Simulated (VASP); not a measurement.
# Sr (Fm-3m) in VASP: single point with LDA

Aim: the single point of Sr with LDA.

All numbers are computed with VASP 6.6.1; they aren't measurements. Logs are shortened: lines on timing, memory, paths and dates and some standing lists are left out, and cuts for length are marked.

## (1) The cell of the first run

It takes space group Fm-3m (No. 225, cubic). Conventional cell: a = 5.784 Å, b = 5.784 Å, c = 5.784 Å, α = 90.00°, β = 90.00°, γ = 90.00°. Sr (site symmetry m-3m) has 12 Sr at 4.09 Å within 5.4 Å.

## (2) Single point, LDA

INCAR reads:

```
SYSTEM = Sr
PREC     = Accurate       ! precision mode
ENCUT    = 500            ! plane-wave cutoff, eV
EDIFF    = 1E-6           ! SCF threshold, eV
ISMEAR   = 0              ! smearing method
SIGMA    = 0.01           ! smearing width, eV
LREAL    = .FALSE.        ! projectors in reciprocal space
LASPH    = .TRUE.         ! aspherical terms in the spheres
NELM     = 120            ! most SCF steps
ALGO     = Normal         ! electronic algorithm
ISIF     = 2              ! what is computed and relaxed
LWAVE    = .FALSE.        ! write WAVECAR
LCHARG   = .TRUE.         ! write CHGCAR
GGA      = CA             ! functional
LELF     = .TRUE.         ! ELF
LVHAR    = .TRUE.       
NBANDS   = 11             ! bands
GGA_COMPAT= .FALSE.
```

KPOINTS reads:

```
Automatic mesh
0
G
  10 10 10
  0 0 0
```

POSCAR reads:

```
Sr
1.0
    0.0000000000      2.8917852947      2.8917852947
    2.8917852947      0.0000000000      2.8917852947
    2.8917852947      2.8917852947      0.0000000000
Sr
1
Direct
    0.0000000000      0.0000000000      0.0000000000
```

Potentials or basis: VASP PAW LDA potentials, release 64 (Sr_sv).

Launch:

```sh
cat potpaw_LDA.64/Sr_sv/POTCAR > POTCAR
mpirun -np 1 vasp_std > vasp.out
```

OUTCAR:

```text
SYSTEM = Sr
   PREC = Accurate
   ENCUT = 500
   EDIFF = 1E-6
   ISMEAR = 0
   LREAL = .FALSE.
   LASPH = .TRUE.
   NELM = 120
   ISIF = 2
   GGA = CA

 ion  position               nearest neighbor table
   1  0.000  0.000  0.000-

  LATTYP: Found a face centered cubic cell.
 ALAT       =     5.7835705894

  Lattice vectors:

 A1 = (   0.0000000000,   2.8917852947,   2.8917852947)
 A2 = (   2.8917852947,   0.0000000000,   2.8917852947)
 A3 = (   2.8917852947,   2.8917852947,   0.0000000000)

Analysis of symmetry for initial positions (statically):
=====================================================================
 Subroutine PRICEL returns:
 Original cell was already a primitive cell.

 Routine SETGRP: Setting up the symmetry group for a
 face centered cubic supercell.

 Subroutine GETGRP returns: Found 48 space group operations
 (whereof 48 operations were pure point group operations)
 out of a pool of 48 trial point group operations.

The static configuration has the point symmetry O_h .

Analysis of symmetry for dynamics (positions and initial velocities):
=====================================================================
 Subroutine PRICEL returns:
 Original cell was already a primitive cell.

 Routine SETGRP: Setting up the symmetry group for a
 face centered cubic supercell.

 Subroutine GETGRP returns: Found 48 space group operations
 (whereof 48 operations were pure point group operations)
 out of a pool of 48 trial point group operations.

The dynamic configuration has the point symmetry O_h .

 Subroutine INISYM returns: Found 48 space group operations
 (whereof 48 operations are pure point group operations),
 and found     1 'primitive' translations

----------------------------------------------------------------------------------------

                                     Primitive cell

  volume of cell :      48.3647

  direct lattice vectors                    reciprocal lattice vectors
     0.000000000  2.891785295  2.891785295    -0.172903570  0.172903570  0.172903570
     2.891785295  0.000000000  2.891785295     0.172903570 -0.172903570  0.172903570
     2.891785295  2.891785295  0.000000000     0.172903570  0.172903570 -0.172903570

  length of vectors
     4.089601983  4.089601983  4.089601983     0.299477767  0.299477767  0.299477767

  position of ions in fractional coordinates (direct lattice)
     0.000000000  0.000000000  0.000000000

  ion indices of the primitive-cell ions
   primitive index   ion index
                 1           1
[... 79 lines left out ...]
   ISYM   =      2    0-nonsym 1-usesym 2-fastsym
   POTIM  = 0.5000    time-step for ionic-motion
   TEBEG  =    0.0;   TEEND  =   0.0 temperature during run
   PSTRESS=    0.0 pullay stress
   NELECT =      10.0000    total number of electrons
   NUPDOWN=      -1.0000    fix difference up-down
   EMIN   =  10.00;   EMAX   =-10.00  energy-range for DOS
   EFERMI =   0.00;   METHOD = LEGACY
   ISMEAR =     0;   SIGMA  =   0.01  broadening in eV -4-tet -1-fermi 0-gaus
   EFERMI_NEDOS =   21; number of points for ismear=-14 and -15
   IALGO  =     38    algorithm
   IMIX   =      4    mixing-type and parameters
     AMIX     =   0.40;   BMIX     =  1.00
     AMIX_MAG =   1.60;   BMIX_MAG =  1.00
  volume/ion in A,a.u.               =      48.36       326.38
  Fermi-wavevector in a.u.,A,eV,Ry     =   0.968052  1.829353 12.750361  0.937125
  Thomas-Fermi vector in A             =   2.097989
   LORBIT       =      0    0 simple, 1 ext, 2 COOP (PROOUT), +10 PAW based schemes
   GGA     = CA    functional components
   LHFCALC =     F    Hartree Fock is set to
   AEXX    =    0.0000 exact exchange contribution
   IVDW    =     0    specifies the selected vdW correction
   LEPSILON=     F    determine dielectric tensor
   LRPA    =     F    only Hartree local field effects (RPA)
 non-spin polarized calculation
 Gauss-broadening in eV      SIGMA  =   0.01
  energy-cutoff  :      500.00
  volume of cell :       48.36
 maximum number of plane-waves:      1244
 NGX is ok and might be reduce to    30

 number of electron      10.0000000 magnetization

 Free energy of the ion-electron system (eV)
  ---------------------------------------------------
  ext. energy  EPLUGINS =         0.00000000
  ---------------------------------------------------
  free energy    TOTEN  =        -1.89660897 eV

  energy without entropy =       -1.89648884  energy(sigma->0) =       -1.89654891

 E-fermi :   1.8923     XC(G=0):  -7.9695

 val. band max:        1.8831381002   @ k =  -0.3000   0.4000   0.2000
 cond. band min:       1.9013578994   @ k =  -0.4000   0.3000   0.0000
 fundamental gap:      0.0182197993
 Fermi energy:         1.8922862295

 k-point     1 :       0.0000    0.0000    0.0000
  band No.  band energies     occupation
      1     -34.3422      2.00000
      2     -16.2932      2.00000
      3     -16.2932      2.00000
      4     -16.2932      2.00000
      5      -1.9745      2.00000
      6       4.2523      0.00000
      7       4.2523      0.00000
      8       4.2523      0.00000
      9       5.9273      0.00000
     10       5.9273      0.00000
     11       9.4470      0.00000
[... 309 lines left out ...]
 k-point    24 :       0.4000    0.3000    0.0000
  band No.  band energies     occupation
      1     -34.3141      2.00000
      2     -16.5341      2.00000
      3     -16.3904      2.00000
      4     -16.3804      2.00000
      5       0.4947      2.00000
      6       2.3773      0.00000
      7       3.2804      0.00000
      8       5.6056      0.00000
      9       6.0305      0.00000
     10       7.0365      0.00000
     11       9.1046      0.00000

 [... further k-points ...]

------------------------ aborting loop because EDIFF is reached ----------------------------------------

  FORCE on cell =-STRESS in cart. coord.  units (eV):
  Direction    XX          YY          ZZ          XY          YZ          ZX
  --------------------------------------------------------------------------------------
  -------------------------------------------------------------------------------------
  Total       -0.0024370     -0.0024370     -0.0024370     -0.0000000      0.0000000      0.0000000
  in kB       -0.0807298     -0.0807298     -0.0807298     -0.0000000      0.0000000      0.0000000
  external PRESSURE =      -0.0807298 kB  Pullay stress =       0.0000000 kB

 VOLUME and BASIS-vectors are now :
 -----------------------------------------------------------------------------
  energy-cutoff  :      500.00
  volume of cell :       48.36
      direct lattice vectors                 reciprocal lattice vectors
     0.000000000  2.891785295  2.891785295    -0.172903570  0.172903570  0.172903570
     2.891785295  0.000000000  2.891785295     0.172903570 -0.172903570  0.172903570
     2.891785295  2.891785295  0.000000000     0.172903570  0.172903570 -0.172903570

 POSITION                                       TOTAL-FORCE (eV/Angst)
 -----------------------------------------------------------------------------------
      0.00000      0.00000      0.00000         0.000000      0.000000      0.000000
 -----------------------------------------------------------------------------------
    total drift:                               -0.000000     -0.000000      0.000000

  FREE ENERGIE OF THE ION-ELECTRON SYSTEM (eV)
  ---------------------------------------------------
  free  energy   TOTEN  =        -1.8966089738 eV

  energy  without entropy=       -1.8964888387  energy(sigma->0) =       -1.89654891
```

Wall time 30 s (1 thread of Intel Xeon (Emerald Rapids), shared host); peak memory 0.16 GiB.

Results:

```
Free energy : -1.8966 eV
Pressure    : 0.0 GPa
```
